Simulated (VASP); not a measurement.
Set up this calculation in VASP 6.6.1, as the native input.

```
Task                   : single point
Functional             : RPBE
Potentials or basis    : VASP PAW PBE potentials, release 64 (Ti_sv)
Cutoff                 : 520 eV
k mesh                 : 20 × 20 × 11
Occupations            : fermi-dirac, width 0.05 eV
Spin                   : collinear spin
Starting moments       : [1.0, 1.0] μB
Dipole correction      : no
Further INCAR settings : ALGO = Normal; EDIFF = 1e-06; NBANDS = 23
```

The structure of Ti lies in POSCAR:

```
Ti
1.0
    2.9274006415      0.0000000000      0.0000000000
   -1.4637003207      2.5352033226      0.0000000000
    0.0000000000      0.0000000000      4.6317945199
Ti
2
Direct
    0.3333333333      0.6666666667      0.2500000000
    0.6666666667      0.3333333333      0.7500000000
```

One way to write it, as run:

INCAR

```
PREC = Accurate
ENCUT = 520
EDIFF = 1E-6
ISMEAR = -1
SIGMA = 0.05
LREAL = F
LASPH = T
NELM = 150
ALGO = Normal
ISIF = 2
LWAVE = F
LCHARG = F
ISPIN = 2
MAGMOM = 1 1
LORBIT = 11
LMAXMIX = 4
GGA = RP
NBANDS = 23
```

KPOINTS

```
regular mesh
0
Gamma
  20 20 11
```

Potentials or basis: VASP PAW PBE potentials, release 64 (Ti_sv).

Run with:

```console
$ cat potpaw_PBE.64/Ti_sv/POTCAR > POTCAR
$ mpirun -np 1 vasp_std > vasp.out
```

Results of the run:

| Property | Result |
| --- | --- |
| Pressure | 4.3 GPa |
| Band gap on the k mesh | zero (filled and empty bands overlap) |
| Net moment | 0.00 μB per cell |
| Valence electrons inside the program's atomic spheres | Ti 10.25 |

Caveat: the cell stands under pressure; the PAW data sets were made with another functional, which shifts forces and pressure a little.

It took 2.9 min on 1 thread of Intel(R) Xeon(R) Platinum 8488C (Sapphire Rapids), with other jobs on the host, peak memory 0.38 GiB.
